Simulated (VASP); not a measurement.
Set up this calculation in VASP 6.6.1, as the native input.

```yaml
Task: single point
Functional: r2SCAN
Potentials_or_basis: VASP PAW PBE potentials, release 64 (C, O)
Cutoff: 580 eV
k_mesh: 1 × 1 × 1, shifted
Occupations: fermi-dirac, width 0.05 eV
Spin: no spin polarisation
Dipole_correction: no
Further_INCAR_settings: LREAL = Auto; ALGO = Normal; EDIFF = 1e-06; NBANDS = 169; ISYM = -1
```

C64O (a cell with a defect):

```
C O
1.0
     7.10761    0.00000    0.00000
     0.00000    7.10761    0.00000
     0.00000    0.00000    7.10761
C O
64 1
Direct
  0.00289 0.00271 0.00034
  0.00387 0.00218 0.49884
  0.99798 0.50377 0.99445
  0.99352 0.50775 0.49628
  0.50211 0.99986 0.00199
  0.51373 0.98738 0.50406
  0.50075 0.49989 0.99935
  0.49851 0.49574 0.50009
  0.12612 0.13047 0.12775
  0.13009 0.11848 0.63284
  0.12222 0.63880 0.11267
  0.12740 0.62411 0.62255
  0.62693 0.12631 0.12553
  0.63183 0.12246 0.62833
  0.62420 0.62637 0.12422
  0.62590 0.62347 0.62347
  0.25095 0.25160 0.00113
  0.28369 0.21749 0.53369
  0.25097 0.75530 0.99496
  0.25130 0.74982 0.49956
  0.74965 0.25139 0.99753
  0.75157 0.24996 0.50034
  0.75090 0.75116 0.99906
  0.75186 0.74939 0.49839
  0.37293 0.37843 0.12410
  0.38732 0.36809 0.64003
  0.37646 0.87649 0.12570
  0.37962 0.87067 0.62721
  0.86760 0.37839 0.11695
  0.87716 0.37560 0.62277
  0.87587 0.87901 0.12403
  0.87843 0.87562 0.62368
  0.25381 0.00042 0.25462
  0.25387 0.99606 0.75428
  0.24029 0.52135 0.23101
  0.25232 0.49716 0.75012
  0.75182 0.00104 0.24982
  0.75499 0.99916 0.75102
  0.74691 0.50191 0.24771
  0.75121 0.49954 0.74815
  0.39545 0.10479 0.38602
  0.37851 0.12436 0.87939
  0.37163 0.62577 0.37255
  0.37639 0.62519 0.87452
  0.87618 0.12910 0.37396
  0.87810 0.12670 0.87510
  0.87201 0.63016 0.37247
  0.87521 0.62708 0.87136
  0.98613 0.25823 0.23881
  0.00360 0.25064 0.74913
  0.99911 0.75556 0.24667
  0.00266 0.75062 0.74786
  0.50228 0.24778 0.25335
  0.50927 0.24788 0.75857
  0.50059 0.74972 0.24978
  0.50231 0.74720 0.75037
  0.09255 0.40876 0.34262
  0.12592 0.37629 0.87478
  0.12677 0.87642 0.37504
  0.12784 0.87682 0.87450
  0.62519 0.37459 0.37538
  0.62864 0.37483 0.87664
  0.63132 0.87089 0.37532
  0.62719 0.87509 0.87542
  0.23522 0.31259 0.39055
```

One way to write it, as run:

POSCAR

```
C64O
1.0
    7.1076060000      0.0000000000      0.0000000000
    0.0000000000      7.1076060000      0.0000000000
    0.0000000000      0.0000000000      7.1076060000
C O
64 1
Direct
    0.0028880000      0.0027060000      0.0003390000
    0.0038690000      0.0021770000      0.4988410000
    0.9979830000      0.5037690000      0.9944460000
    0.9935210000      0.5077520000      0.4962780000
    0.5021110000      0.9998610000      0.0019870000
    0.5137330000      0.9873780000      0.5040620000
    0.5007550000      0.4998880000      0.9993550000
    0.4985100000      0.4957450000      0.5000880000
    0.1261200000      0.1304670000      0.1277540000
    0.1300850000      0.1184790000      0.6328430000
    0.1222240000      0.6388030000      0.1126710000
    0.1273980000      0.6241070000      0.6225480000
    0.6269270000      0.1263060000      0.1255270000
    0.6318290000      0.1224590000      0.6283330000
    0.6241950000      0.6263690000      0.1242220000
    0.6259010000      0.6234730000      0.6234670000
    0.2509530000      0.2515990000      0.0011280000
    0.2836930000      0.2174920000      0.5336860000
    0.2509710000      0.7552960000      0.9949620000
    0.2512990000      0.7498210000      0.4995550000
    0.7496470000      0.2513910000      0.9975300000
    0.7515680000      0.2499610000      0.5003370000
    0.7509000000      0.7511560000      0.9990600000
    0.7518610000      0.7493930000      0.4983940000
    0.3729260000      0.3784330000      0.1241050000
    0.3873200000      0.3680930000      0.6400280000
    0.3764650000      0.8764890000      0.1256960000
    0.3796250000      0.8706730000      0.6272090000
    0.8676040000      0.3783920000      0.1169530000
    0.8771590000      0.3756010000      0.6227690000
    0.8758730000      0.8790150000      0.1240300000
    0.8784250000      0.8756220000      0.6236830000
    0.2538120000      0.0004160000      0.2546190000
    0.2538730000      0.9960590000      0.7542850000
    0.2402870000      0.5213480000      0.2310120000
    0.2523240000      0.4971640000      0.7501160000
    0.7518230000      0.0010370000      0.2498170000
    0.7549940000      0.9991610000      0.7510210000
    0.7469060000      0.5019110000      0.2477140000
    0.7512120000      0.4995370000      0.7481470000
    0.3954530000      0.1047940000      0.3860210000
    0.3785100000      0.1243560000      0.8793870000
    0.3716340000      0.6257700000      0.3725480000
    0.3763910000      0.6251900000      0.8745220000
    0.8761750000      0.1290970000      0.3739590000
    0.8780980000      0.1266950000      0.8751020000
    0.8720080000      0.6301630000      0.3724740000
    0.8752150000      0.6270760000      0.8713630000
    0.9861300000      0.2582260000      0.2388140000
    0.0036040000      0.2506410000      0.7491280000
    0.9991130000      0.7555590000      0.2466670000
    0.0026580000      0.7506160000      0.7478550000
    0.5022820000      0.2477760000      0.2533480000
    0.5092730000      0.2478770000      0.7585680000
    0.5005930000      0.7497200000      0.2497820000
    0.5023090000      0.7472000000      0.7503740000
    0.0925500000      0.4087560000      0.3426240000
    0.1259180000      0.3762910000      0.8747830000
    0.1267660000      0.8764160000      0.3750380000
    0.1278400000      0.8768230000      0.8744950000
    0.6251880000      0.3745910000      0.3753810000
    0.6286380000      0.3748320000      0.8766420000
    0.6313170000      0.8708860000      0.3753220000
    0.6271890000      0.8750900000      0.8754160000
    0.2352240000      0.3125860000      0.3905530000
```

INCAR.step1

```
SYSTEM = C64O
PREC = Accurate
ENCUT = 580
ISMEAR = -1
SIGMA = 0.05
LREAL = Auto
LASPH = .TRUE.
NELM = 120
NBANDS = 169
ISYM = -1
GGA = PE
ALGO = Normal
EDIFF = 1E-5
LWAVE = .TRUE.
LCHARG = .FALSE.
GGA_COMPAT = .FALSE.
```

INCAR.step2

```
SYSTEM = C64O
PREC = Accurate
ENCUT = 580
EDIFF = 1E-6
ISMEAR = -1
SIGMA = 0.05
LREAL = Auto
LASPH = .TRUE.
NELM = 120
ALGO = Normal
ISIF = 2
LWAVE = .FALSE.
LCHARG = .TRUE.
METAGGA = R2SCAN
LMIXTAU = .TRUE.
LELF = .TRUE.
LVHAR = .TRUE.
NBANDS = 169
ISYM = -1
ISTART = 1
GGA_COMPAT = .FALSE.
```

KPOINTS

```
explicit points
1
Reciprocal
  0.25000000   0.25000000   0.25000000 1
```

Potentials or basis: VASP PAW PBE potentials, release 64 (C, O).

Launch:

```console
$ cat potpaw_PBE.64/C/POTCAR potpaw_PBE.64/O/POTCAR > POTCAR
$ cp INCAR.step1 INCAR
$ mpirun -np 1 vasp_std > vasp.out
$ cp INCAR.step2 INCAR
$ mpirun -np 1 vasp_std > vasp.out
```

Results of the run:

```json
{"Pressure": "15.8 GPa", "Largest force": "0.332 eV/Å", "Band gap on the k mesh": "5.62 eV"}
```

Caveat: the PAW data sets were made with another functional, which shifts forces and pressure a little.

Run time: 4.2 min on 1 thread of Intel(R) Xeon(R) 6975P-C (Granite Rapids) (shared host), peak memory 0.48 GiB.
